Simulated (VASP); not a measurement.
# MoP in VASP: a series of runs

Runs on MoP. Level: PBE. Tasks: single point.

All numbers are computed with VASP 6.6.1; they aren't measurements. Logs are shortened: lines on timing, memory, paths and dates and some standing lists are left out, and cuts for length are marked.

## 1. The cell of the first run

The cell holds a slab with vacuum, 12 atoms: a = 3.241 Å, b = 4.551 Å, c = 25.895 Å, α = 90.00°, β = 90.00°, γ = 110.86°.

## 2. Single point, PBE

File INCAR:

```
SYSTEM = MoP
PREC = Accurate
ENCUT = 400
EDIFF = 1E-6
ISMEAR = 0
SIGMA = 0.1
LREAL = .FALSE.
LASPH = .TRUE.
NELM = 120
ALGO = Normal
ISIF = 2
LWAVE = .FALSE.
LCHARG = .FALSE.
LDIPOL = .TRUE.
IDIPOL = 3
DIPOL = 0.5 0.5 0.500
GGA = PE
NBANDS = 69
ISYM = 0
GGA_COMPAT = .FALSE.
NELMDL = -8
```

File KPOINTS:

```
regular mesh
0
G
  11 8 1
  0 0 0
```

File POSCAR:

```
MoP
1.0
    3.2410431082      0.0000000000      0.0000000000
   -1.6205215541      4.2529688137      0.0000000000
    0.0000000000      0.0000000000     25.8952037333
P Mo
6 6
Direct
    0.4314827036      0.8629654072      0.2896289242
    0.1492619479      0.2985238958      0.3710628890
    0.8670411922      0.7340823844      0.4524968539
    0.5848204365      0.1696408730      0.5339308187
    0.3025996808      0.6051993616      0.6153647835
    0.0203789251      0.0407578503      0.6967987483
    0.7177792443      0.4355584886      0.3032012517
    0.4355584886      0.8711169772      0.3846352165
    0.1533377329      0.3066754658      0.4660691813
    0.8711169772      0.7422339545      0.5475031461
    0.5888962215      0.1777924431      0.6289371110
    0.3066754658      0.6133509317      0.7103710758
```

Potentials or basis: VASP PAW PBE potentials, release 64 (P, Mo_sv).

Started as:

```sh
$ cat potpaw_PBE.64/P/POTCAR potpaw_PBE.64/Mo_sv/POTCAR > POTCAR
$ mpirun -np 1 vasp_std > vasp.out
```

OUTCAR:

```text
SYSTEM = MoP
   PREC = Accurate
   ENCUT = 400
   EDIFF = 1E-6
   ISMEAR = 0
   LREAL = .FALSE.
   LASPH = .TRUE.
   NELM = 120
   ISIF = 2
   GGA = PE
   ISYM = 0
   NELMDL = -8

 ion  position               nearest neighbor table
   1  0.431  0.863  0.290-   7 2.46   7 2.46   7 2.46   8 2.46
   2  0.149  0.299  0.371-   7 2.46   7 2.46   8 2.46   8 2.46   8 2.46   9 2.46
   3  0.867  0.734  0.452-  10 2.46   9 2.46   9 2.46   9 2.46   8 2.46   8 2.46
   4  0.585  0.170  0.534-  10 2.46  10 2.46  10 2.46  11 2.46   9 2.46   9 2.46
   5  0.303  0.605  0.615-  11 2.46  11 2.46  11 2.46  12 2.46  10 2.46  10 2.46
   6  0.020  0.041  0.697-  11 2.46  11 2.46  12 2.46  12 2.46  12 2.46
   7  0.718  0.436  0.303-   2 2.46   2 2.46   1 2.46   1 2.46   1 2.46   8 3.20   8 3.24   8 3.24

   8  0.436  0.871  0.385-   2 2.46   2 2.46   2 2.46   1 2.46   3 2.46   3 2.46   7 3.20   9 3.20
                             9 3.24   9 3.24   7 3.24   7 3.24
   9  0.153  0.307  0.466-   3 2.46   3 2.46   3 2.46   2 2.46   4 2.46   4 2.46  10 3.20   8 3.20
                             8 3.24   8 3.24  10 3.24  10 3.24
  10  0.871  0.742  0.548-   3 2.46   4 2.46   4 2.46   4 2.46   5 2.46   5 2.46   9 3.20  11 3.20
                             9 3.24   9 3.24  11 3.24  11 3.24
  11  0.589  0.178  0.629-   6 2.46   6 2.46   5 2.46   5 2.46   5 2.46   4 2.46  12 3.20  10 3.20
                            12 3.24  12 3.24  10 3.24  10 3.24
  12  0.307  0.613  0.710-   6 2.46   6 2.46   6 2.46   5 2.46  11 3.20  11 3.24  11 3.24

IMPORTANT INFORMATION: All symmetrisations will be switched off!
NOSYMM: (Re-)initialisation of all symmetry stuff for point group C_1.

----------------------------------------------------------------------------------------

                                     Primitive cell

  volume of cell :     356.9409

  direct lattice vectors                    reciprocal lattice vectors
     3.241043108  0.000000000  0.000000000     0.308542641  0.117564934  0.000000000
    -1.620521554  4.252968814  0.000000000     0.000000000  0.235129869  0.000000000
     0.000000000  0.000000000 25.895203733     0.000000000  0.000000000  0.038617190

  length of vectors
     3.241043108  4.551245306 25.895203733     0.330181882  0.235129869  0.038617190

  position of ions in fractional coordinates (direct lattice)
     0.431482704  0.862965407  0.289628924
     0.149261948  0.298523896  0.371062889
     0.867041192  0.734082384  0.452496854
     0.584820437  0.169640873  0.533930819
     0.302599681  0.605199362  0.615364783
     0.020378925  0.040757850  0.696798748
     0.717779244  0.435558489  0.303201252
     0.435558489  0.871116977  0.384635217
     0.153337733  0.306675466  0.466069181
     0.871116977  0.742233955  0.547503146
     0.588896222  0.177792443  0.628937111
     0.306675466  0.613350932  0.710371076

  ion indices of the primitive-cell ions
   primitive index   ion index
                 1           1
                 2           2
                 3           3
                 4           4
                 5           5
                 6           6
                 7           7
                 8           8
                 9           9
                10          10
                11          11
                12          12

----------------------------------------------------------------------------------------

 KPOINTS: regular mesh

Automatic generation of k-mesh.
 Grid dimensions read from file:
 generate k-points for:   11    8    1

 Generating k-lattice:

  Cartesian coordinates                     Fractional coordinates (reciprocal lattice)
     0.028049331  0.010687721  0.000000000     0.090909091  0.000000000  0.000000000
     0.000000000  0.029391234  0.000000000     0.000000000  0.125000000  0.000000000
     0.000000000  0.000000000  0.038617190     0.000000000  0.000000000  1.000000000

  Length of vectors
     0.030016535  0.029391234  0.038617190

  Shift w.r.t. Gamma in fractional coordinates (k-lattice)
     0.000000000  0.000000000  0.000000000

 -----------------------------------------------------------------------------
|                                                                             |
|           W    W    AA    RRRRR   N    N  II  N    N   GGGG   !!!           |
|           W    W   A  A   R    R  NN   N  II  NN   N  G    G  !!!           |
|           W    W  A    A  R    R  N N  N  II  N N  N  G       !!!           |
|           W WW W  AAAAAA  RRRRR   N  N N  II  N  N N  G  GGG   !            |
|           WW  WW  A    A  R   R   N   NN  II  N   NN  G    G                |
|           W    W  A    A  R    R  N    N  II  N    N   GGGG   !!!           |
|                                                                             |
|     Your reciprocal lattice and k-lattice belong to different lattice       |
|     classes:                                                                |
|                                                                             |
|        The reciprocal lattice is base centered orthorhombic,                |
|        whereas your k-lattice is simple monoclinic.                         |
|                                                                             |
|     Results are often still useful ...                                      |
|                                                                             |
 -----------------------------------------------------------------------------

 WARNING: IBZKPT: internal override: KBLOWUP is changed to .FALSE.
      ... skipping the blow-up phase ...

 Subroutine IBZKPT returns following result:
 ===========================================

 Found     45 irreducible k-points:

 Following reciprocal coordinates:
            Coordinates               Weight
  0.000000  0.000000  0.000000      1.000000
  0.090909  0.000000  0.000000      2.000000
  0.181818  0.000000  0.000000      2.000000
  0.272727  0.000000  0.000000      2.000000
  0.363636  0.000000  0.000000      2.000000
  0.454545  0.000000  0.000000      2.000000
[... 16 lines left out ...]
  0.454545  0.250000  0.000000      2.000000
 -0.454545  0.250000  0.000000      2.000000
 [... further k-points ...]
   k-points           NKPTS =     45   k-points in BZ     NKDIM =     45   number of bands    NBANDS=     69
   number of dos      NEDOS =    301   number of ions     NIONS =     12
   total plane-waves  NPLWV = 129600
   dimension x,y,z NGX =    24 NGY =   30 NGZ =  180
   dimension x,y,z NGXF=    48 NGYF=   60 NGZF=  360
   ions per type =               6   6
   NGX,Y,Z   is equivalent  to a cutoff of  12.31, 10.96, 11.56 a.u.
   NGXF,Y,Z  is equivalent  to a cutoff of  24.62, 21.92, 23.11 a.u.
 SYSTEM =  MoP
   PREC   = accura    normal or accurate (medium, high low for compatibility)
   ISTART =      0    job   : 0-new  1-cont  2-samecut
   ICHARG =      2    charge: 1-file 2-atom 10-const
   ISPIN  =      1    spin polarized calculation?
   LNONCOLLINEAR =      F non collinear calculations
   LSORBIT =      F    spin-orbit coupling
   LASPH  =      T    aspherical Exc in radial PAW
   ENCUT  =  400.0 eV  29.40 Ry    5.42 a.u.   5.29  7.42 42.23*2*pi/ulx,y,z
   NELM   =    120;   NELMIN=  2; NELMDL= -8     # of ELM steps
   EDIFF  = 0.1E-05   stopping-criterion for ELM
   LREAL  =      F    real-space projection
   EDIFFG = 0.1E-04   stopping-criterion for IOM
   NSW    =      0    number of steps for IOM
   IBRION =     -1    ionic relax: 0-MD 1-quasi-New 2-CG
   NFREE  =      0    steps in history (QN), initial steepest desc. (CG)
   ISIF   =      2    stress and relaxation
   ISYM   =      0    0-nonsym 1-usesym 2-fastsym
   POTIM  = 0.5000    time-step for ionic-motion
   TEBEG  =    0.0;   TEEND  =   0.0 temperature during run
   PSTRESS=    0.0 pullay stress
   NELECT =     114.0000    total number of electrons
   NUPDOWN=      -1.0000    fix difference up-down
   EMIN   =  10.00;   EMAX   =-10.00  energy-range for DOS
   EFERMI =   0.00;   METHOD = LEGACY
   ISMEAR =     0;   SIGMA  =   0.10  broadening in eV -4-tet -1-fermi 0-gaus
   EFERMI_NEDOS =   21; number of points for ismear=-14 and -15
   IALGO  =     38    algorithm
   IMIX   =      4    mixing-type and parameters
     AMIX     =   0.40;   BMIX     =  1.00
     AMIX_MAG =   1.60;   BMIX_MAG =  1.00
  volume/ion in A,a.u.               =      29.75       200.73
  Fermi-wavevector in a.u.,A,eV,Ry     =   1.119037  2.114673 17.037803  1.252243
  Thomas-Fermi vector in A             =   2.255673
   LORBIT       =      0    0 simple, 1 ext, 2 COOP (PROOUT), +10 PAW based schemes
   GGA     = PE    functional components
   LHFCALC =     F    Hartree Fock is set to
   AEXX    =    0.0000 exact exchange contribution
   IVDW    =     0    specifies the selected vdW correction
   LEPSILON=     F    determine dielectric tensor
   LRPA    =     F    only Hartree local field effects (RPA)
 non-spin polarized calculation
 Gauss-broadening in eV      SIGMA  =   0.10
  energy-cutoff  :      400.00
  volume of cell :      356.94
 maximum number of plane-waves:      6535
 NGX is ok and might be reduce to    24

 dipolmoment           0.000000      0.000000      0.076826 electrons x Angstroem

 number of electron     113.9999996 magnetization

 dipolmoment           0.000000      0.000000     -0.043731 electrons x Angstroem

 Free energy of the ion-electron system (eV)
  ---------------------------------------------------
  ext. energy  EPLUGINS =         0.00000000
  ---------------------------------------------------
  free energy    TOTEN  =      -102.30353024 eV

  energy without entropy =     -102.25735955  energy(sigma->0) =     -102.28044490

 E-fermi :   3.4381     XC(G=0):  -6.9140

 val. band max:        3.4374498905   @ k =   0.3636   0.2500   0.0000
 cond. band min:       3.4413574338   @ k =   0.0000   0.5000   0.0000
 fundamental gap:      0.0039075433
 Fermi energy:         3.4381241308

 k-point     1 :       0.0000    0.0000    0.0000
  band No.  band energies     occupation
      1     -57.7346      2.00000
      2     -57.7058      2.00000
      3     -57.6880      2.00000
      4     -57.6578      2.00000
      5     -57.5188      2.00000
      6     -57.5020      2.00000
[... 61 lines left out ...]
     68       6.8552      0.00000
     69       7.0128      0.00000

 k-point     2 :       0.0909    0.0000    0.0000
  band No.  band energies     occupation
      1     -57.7329      2.00000
      2     -57.7046      2.00000
      3     -57.6871      2.00000
      4     -57.6568      2.00000
      5     -57.5177      2.00000
      6     -57.5010      2.00000
[... 61 lines left out ...]
     68       6.6433      0.00000
     69       6.7431      0.00000

 k-point     3 :       0.1818    0.0000    0.0000
  band No.  band energies     occupation
      1     -57.7282      2.00000
      2     -57.7015      2.00000
      3     -57.6846      2.00000
      4     -57.6540      2.00000
      5     -57.5147      2.00000
      6     -57.4982      2.00000
[... 1501 lines left out ...]
     68       5.4460      0.00000
     69       5.5001      0.00000

 k-point    24 :      -0.4545    0.2500    0.0000
  band No.  band energies     occupation
      1     -57.7129      2.00000
      2     -57.6919      2.00000
      3     -57.6765      2.00000
      4     -57.6449      2.00000
      5     -57.5050      2.00000
      6     -57.4893      2.00000
[... 61 lines left out ...]
     68       5.8682      0.00000
     69       6.1335      0.00000

 [... further k-points ...]

------------------------ aborting loop because EDIFF is reached ----------------------------------------

 vacuum level on the upper side and lower side of the slab       (xc-potential included)        -0.469         0.083

  FORCE on cell =-STRESS in cart. coord.  units (eV):
  Direction    XX          YY          ZZ          XY          YZ          ZX
  --------------------------------------------------------------------------------------
  -------------------------------------------------------------------------------------
  Total       -5.3138818     -7.1545948     -4.1704667      0.0000690     -0.1694262     -0.0009783
  in kB      -23.8520734    -32.1143613    -18.7197009      0.0003097     -0.7604922     -0.0043913
  external PRESSURE =     -24.8953785 kB  Pullay stress =       0.0000000 kB

 VOLUME and BASIS-vectors are now :
 -----------------------------------------------------------------------------
  energy-cutoff  :      400.00
  volume of cell :      356.94
      direct lattice vectors                 reciprocal lattice vectors
     3.241043108  0.000000000  0.000000000     0.308542641  0.117564934  0.000000000
    -1.620521554  4.252968814  0.000000000     0.000000000  0.235129869  0.000000000
     0.000000000  0.000000000 25.895203733     0.000000000  0.000000000  0.038617190

 POSITION                                       TOTAL-FORCE (eV/Angst)
 -----------------------------------------------------------------------------------
     -0.00000      3.67016      7.50000        -0.000467     -0.532811     -0.700051
      0.00000      1.26961      9.60875         0.001309      0.078137     -0.742316
      1.62052      3.12203     11.71750         0.003787      0.035801     -0.034019
      1.62052      0.72148     13.82625         0.005693     -0.001410      0.151897
      0.00000      2.57389     15.93500        -0.000054      0.093811      0.814814
     -0.00000      0.17334     18.04375        -0.000590     -0.308795      1.285561
      1.62052      1.85242      7.85146         0.003354      0.594111      1.513045
      0.00000      3.70483      9.96021        -0.005098     -0.184463     -0.022490
      0.00000      1.30428     12.06896        -0.003551      0.009532     -0.040643
      1.62052      3.15670     14.17771        -0.008009      0.044903     -0.072968
      1.62052      0.75615     16.28645         0.003302     -0.013946     -0.213921
     -0.00000      2.60856     18.39520         0.000324      0.185129     -1.938911
 -----------------------------------------------------------------------------------
    total drift:                                0.000113     -0.000266     -0.000743

  FREE ENERGIE OF THE ION-ELECTRON SYSTEM (eV)
  ---------------------------------------------------
  free  energy   TOTEN  =      -102.3035302387 eV

  energy  without entropy=     -102.2573595542  energy(sigma->0) =     -102.28044490

 vacuum level on the upper side and lower side of the slab         7.393         7.961
```

Run time: 33 min. Hardware: 1 thread of AMD EPYC 7R13 (Zen 3), shared host; peak memory 0.66 GiB.

What came out:

```
Free energy            : -102.3035 eV
Largest force          : 1.948 eV/Å
Band gap on the k mesh : zero (bands 57 and 58 overlap by 0.84 eV)
```

Forces on the atoms (eV/Å):
```
P    0.000 -0.533 -0.700
P    0.001  0.078 -0.742
P    0.004  0.036 -0.034
P    0.006 -0.001  0.152
P    0.000  0.094  0.815
P   -0.001 -0.309  1.286
Mo   0.003  0.594  1.513
Mo  -0.005 -0.184 -0.022
Mo  -0.004  0.010 -0.041
Mo  -0.008  0.045 -0.073
Mo   0.003 -0.014 -0.214
Mo   0.000  0.185 -1.939
```

## 3. Single point, PBE

File INCAR:

```
SYSTEM = MoP
  ALGO = Normal
  DIPOL = 0.5 0.5 0.500
  EDIFF = 1E-6
  ENCUT = 400
  GGA = PE
  GGA_COMPAT = .FALSE.
  IDIPOL = 3
  ISIF = 2
  ISMEAR = 0
  ISYM = 0
  LASPH = .TRUE.
  LCHARG = .FALSE.
  LDIPOL = .TRUE.
  LREAL = .FALSE.
  LWAVE = .FALSE.
  NBANDS = 69
  NELM = 120
  NELMDL = -8
  PREC = Accurate
  SIGMA = 0.1
```

File KPOINTS:

```
k-points
0
G
  11 8 1
  0 0 0
```

File POSCAR:

```
MoP
1.0
    3.2410431082      0.0000000000      0.0000000000
   -1.6205215541      4.2529688137      0.0000000000
    0.0000000000      0.0000000000     25.8952037333
P Mo
6 6
Direct
    0.4386807248      0.8774622980      0.2870539664
    0.1512908607      0.3027046076      0.3706682238
    0.8686118485      0.7372050466      0.4519457499
    0.5851827536      0.1703926444      0.5343586369
    0.3000390429      0.5998988414      0.6143748555
    0.0096983345      0.0186329494      0.7050966808
    0.7302215202      0.4606049951      0.3076460911
    0.4362385037      0.8728735729      0.3841028764
    0.1550094139      0.3103090800      0.4662605320
    0.8708133419      0.7419777190      0.5467088217
    0.5870822294      0.1739332353      0.6284885549
    0.2960804425      0.5919030435      0.7032950105
```

Potentials or basis: VASP PAW PBE potentials, release 64 (P, Mo_sv).

Started as:

```sh
$ cat potpaw_PBE.64/P/POTCAR potpaw_PBE.64/Mo_sv/POTCAR > POTCAR
$ mpirun -np 1 vasp_std > vasp.out
```

It took 49 min on 1 thread of Oxide Virtual Turin-like, shared host; peak memory 0.67 GiB.

Results (log left out):

| Property | Result |
| --- | --- |
| Free energy | -102.7123 eV |
| Largest force | 0.013 eV/Å |
| Band gap on the k mesh | zero (bands 57 and 58 overlap by 0.85 eV) |

Forces in eV/Å, atoms in the order of the input:
```
P    0.000  0.000 -0.002
P    0.000  0.001 -0.004
P    0.000  0.002  0.000
P    0.000 -0.002 -0.001
P    0.000 -0.008  0.003
P    0.000  0.012  0.004
Mo   0.000  0.001 -0.002
Mo   0.000 -0.003 -0.007
Mo   0.000  0.001 -0.006
Mo   0.000  0.002 -0.004
Mo   0.000  0.001  0.013
Mo  -0.001 -0.007  0.007
```

Levels at points of the mesh, in eV from the Fermi level:
```tsv
k point	band 54	band 55	band 56	band 57	band 58	band 59	band 60	band 61
(0.00, 0.00, 0.00)	-0.67	-0.53	-0.16	-0.09	0.13	0.37	0.68	0.93
(0.00, 0.50, 0.00)	-1.21	-1.18	-0.78	-0.57	-0.17	-0.12	0.17	0.53
```
